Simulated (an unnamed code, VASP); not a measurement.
One calculation of CuO, two programs

The input INCAR:

```
PREC = Accurate ; ENCUT = 520
EDIFF = 1E-6 ; ISMEAR = 0
SIGMA = 0.01 ; LREAL = Auto
LASPH = True ; NELM = 150
ALGO = Normal ; ISIF = 2
LWAVE = False ; LCHARG = False
ISPIN = 2 ; MAGMOM = 1 -1 -1 1 1 -1 -1 1 0 0 0 0 0 0 0 0
LORBIT = 11 ; LMAXMIX = 4
LDAU = True ; LDAUTYPE = 2
LDAUL = 2 -1 ; LDAUU = 7 0
LDAUJ = 0 0 ; LDAUPRINT = 1
GGA = PE ; IBRION = 2
NSW = 80 ; EDIFFG = -0.005
KPAR = 8
```

File KPOINTS:

```
regular mesh
0
Gamma
  3 5 3
```

The input POSCAR:

```
CuO
1.0
    3.8339394260      0.0000000000      5.0580666287
    0.0000000000      3.4230000000      0.0000000000
   -5.5340605740      0.0000000000      5.0580666287
Cu O
8 8
Direct
    0.1250000000      0.2500000000      0.8750000000
    0.6250000000      0.2500000000      0.3750000000
    0.3750000000      0.7500000000      0.6250000000
    0.8750000000      0.7500000000      0.1250000000
    0.3750000000      0.7500000000      0.1250000000
    0.8750000000      0.7500000000      0.6250000000
    0.1250000000      0.2500000000      0.3750000000
    0.6250000000      0.2500000000      0.8750000000
    0.1250000000      0.4184000000      0.1250000000
    0.6250000000      0.4184000000      0.6250000000
    0.3750000000      0.9184000000      0.8750000000
    0.8750000000      0.9184000000      0.3750000000
    0.3750000000      0.5816000000      0.3750000000
    0.8750000000      0.5816000000      0.8750000000
    0.1250000000      0.0816000000      0.6250000000
    0.6250000000      0.0816000000      0.1250000000
```

Input for the unnamed code:

```yaml
crystal:
  lattice:
    - [3.833939426, 0.0, 5.0580666287]
    - [0.0, 3.423, 0.0]
    - [-5.534060574, 0.0, 5.0580666287]
  atoms:
    - { symbol: Cu, position: [0.125, 0.25, 0.875], spin: 1.0 }
    - { symbol: Cu, position: [0.625, 0.25, 0.375], spin: -1.0 }
    - { symbol: Cu, position: [0.375, 0.75, 0.625], spin: -1.0 }
    - { symbol: Cu, position: [0.875, 0.75, 0.125], spin: 1.0 }
    - { symbol: Cu, position: [0.375, 0.75, 0.125], spin: 1.0 }
    - { symbol: Cu, position: [0.875, 0.75, 0.625], spin: -1.0 }
    - { symbol: Cu, position: [0.125, 0.25, 0.375], spin: -1.0 }
    - { symbol: Cu, position: [0.625, 0.25, 0.875], spin: 1.0 }
    - { symbol: O, position: [0.125, 0.4184, 0.125] }
    - { symbol: O, position: [0.625, 0.4184, 0.625] }
    - { symbol: O, position: [0.375, 0.9184, 0.875] }
    - { symbol: O, position: [0.875, 0.9184, 0.375] }
    - { symbol: O, position: [0.375, 0.5816, 0.375] }
    - { symbol: O, position: [0.875, 0.5816, 0.875] }
    - { symbol: O, position: [0.125, 0.0816, 0.625] }
    - { symbol: O, position: [0.625, 0.0816, 0.125] }
magnetization:
  spin_polarized: true
scf:
  occupations: { method: fixed }
output:
  forces: true
  stress: true
  populations: true
hamiltonian:
  xc: pbe
  hubbard: { sites: [{ species: Cu, l: d, u_eff: 7.0 }] }
  pseudopotentials: { kind: paw, paw: { folder: soft_1 } }
kpoints:
  mp_grid: { grid: [3, 5, 3] }
relax:
  f_tol: 0.005
```

Alike in both runs: task relaxation of the atoms; functional PBE; k mesh 3 × 5 × 3; collinear spin; Hubbard terms Cu d U = 7.0 eV.

|  | VASP | unnamed code |
| --- | --- | --- |
| version | VASP 6.6.1 | unnamed code |
| potentials or method | VASP PAW PBE potentials, release 64 (Cu, O) | scalar-relativistic, plane waves, PAW |
| plane-wave cutoff (eV) | 520 | 420 |
| occupations | gaussian, width 0.01 eV | fixed |
| valence electrons in the cell | 136 | 200 |

VASP gave:

```
gap on the k mesh at the Fermi level, each at its own relaxed structure (eV) : 2.16
net moment per atom (μB)                                                     : 0.00
size of the moment on the site where the two differ most (μB)                : 0.68
```

Q: Estimate the unnamed code's values.

A: gap on the k mesh at the Fermi level, each at its own relaxed structure (eV): 1.50; net moment per atom (μB): 0.00; size of the moment on the site where the two differ most (μB): 0.60.

Site moments also hang on the region over which each program counts them. The programs project onto different local orbitals, so the same U acts differently, and such runs can settle in different states. VASP's potentials hold 136 valence electrons a cell and the unnamed code's 200, so a difference there can come from the potentials and not from the codes. The unnamed code's warnings: end state compared, metallic iterate, stress scf threshold loose.

Time and hardware:

- unnamed code: 20 s of wall time on 8 threads of an Intel Xeon 6975P-C (Granite Rapids), started by `dft run input.yaml --threads 8 --pin off --max-ram 24576MiB --backend cpu --events-out ev --progress --plain --runs-dir out`.

Each time is that of a single run on a shared host, so it is rough. The unnamed code's time covers its whole relaxation, of 5 steps. The unnamed code was a development build.
